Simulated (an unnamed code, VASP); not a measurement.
# MgCd3Te4 in VASP and in the unnamed code

Contents of INCAR:

```
SYSTEM = MgCd3Te4
  ALGO = Normal
  EDIFF = 1E-7
  ENCUT = 520
  GGA = PE
  ISIF = 2
  ISMEAR = 0
  LASPH = .TRUE.
  LCHARG = .TRUE.
  LELF = .TRUE.
  LREAL = .FALSE.
  LVHAR = .TRUE.
  LWAVE = .FALSE.
  NBANDS = 41
  NELM = 80
  PREC = Accurate
  SIGMA = 0.1
```

File KPOINTS:

```
k-points
0
G
  4 4 2
  0 0 0
```

The input POSCAR:

```
MgCd3Te4
1.0
    4.3151379500      0.0000000000      0.0000000000
    0.0000000000      4.3151379500      0.0000000000
    0.0000000000      0.0000000000     12.2050532300
Mg Cd Te
1 3 4
Direct
    0.5000000000      0.5000000000      0.0000000000
    0.0000000000      0.0000000000      0.7500000000
    0.0000000000      0.0000000000      0.2500000000
    0.5000000000      0.5000000000      0.5000000000
    0.5000000000      0.0000000000      0.8750000000
    0.0000000000      0.5000000000      0.1250000000
    0.5000000000      0.0000000000      0.3750000000
    0.0000000000      0.5000000000      0.6250000000
```

Input for the unnamed code:

```yaml
crystal:
  lattice:
    - [4.31513795, 0.0, 0.0]
    - [0.0, 4.31513795, 0.0]
    - [0.0, 0.0, 12.20505323]
  atoms:
    - { symbol: Mg, position: [0.5, 0.5, 0.0] }
    - { symbol: Cd, position: [0.0, 0.0, 0.75] }
    - { symbol: Cd, position: [0.0, 0.0, 0.25] }
    - { symbol: Cd, position: [0.5, 0.5, 0.5] }
    - { symbol: Te, position: [0.5, 0.0, 0.875] }
    - { symbol: Te, position: [0.0, 0.5, 0.125] }
    - { symbol: Te, position: [0.5, 0.0, 0.375] }
    - { symbol: Te, position: [0.0, 0.5, 0.625] }
basis:
  ecutwfc: 420
kpoints:
  mp_grid: { grid: [4, 4, 2] }
hamiltonian:
  xc: pbe
scf:
  occupations: { method: gaussian, width: 0.1 }
  lower_state_search: "off"
output:
  forces: true
  stress: true
  eigenvalues: true
```

Alike in both runs: task single point; functional PBE; k mesh 4 × 4 × 2; occupations gaussian, width 0.1 eV; no spin polarisation.

|  | VASP | unnamed code |
| --- | --- | --- |
| version | VASP 6.6.1 | unnamed code |
| potentials or method | VASP PAW PBE potentials, release 64 (Mg, Cd, Te) | scalar-relativistic, plane waves, PAW |
| plane-wave cutoff (eV) | 520 | 420 |
| valence electrons in the cell | 62 | 134 |

|  | VASP | unnamed code | unnamed code less VASP |
| --- | --- | --- | --- |
| gap on the k mesh at the Fermi level (eV) | 1.72 | 1.71 | -0.007 |
| least direct gap on the mesh (eV) | 1.72 | 1.71 | -0.007 |
| pressure (GPa) | 14.2 | 14.0 | -0.23 |
| traceless stress, the component that is largest in VASP (GPa) | -0.27 | -0.27 | +0.003 |
| rms of the force components (eV/Å) | 0.206 | 0.198 | -0.0082 |

Atom by atom the forces differ by 0.008 eV/Å (rms over components). With one functional, cell and mesh, what is left measures potentials, basis and numerics. VASP's potentials hold 62 valence electrons a cell and the unnamed code's 134, so a difference there can come from the potentials and not from the codes.

Spin-orbit coupling is off throughout.

Run times:

- unnamed code: 14 s of wall time on 1 thread of an Intel Xeon Platinum 8375C (Ice Lake), started by `dft run input.yaml --threads 1 --pin off --max-ram 2560MiB --backend cpu --events-out ev --progress --plain --runs-dir out`.

Each run was timed once on a shared host, so it is rough. A time includes anything else that the run computed. The unnamed code was a development build. These times show the scale of the cost.
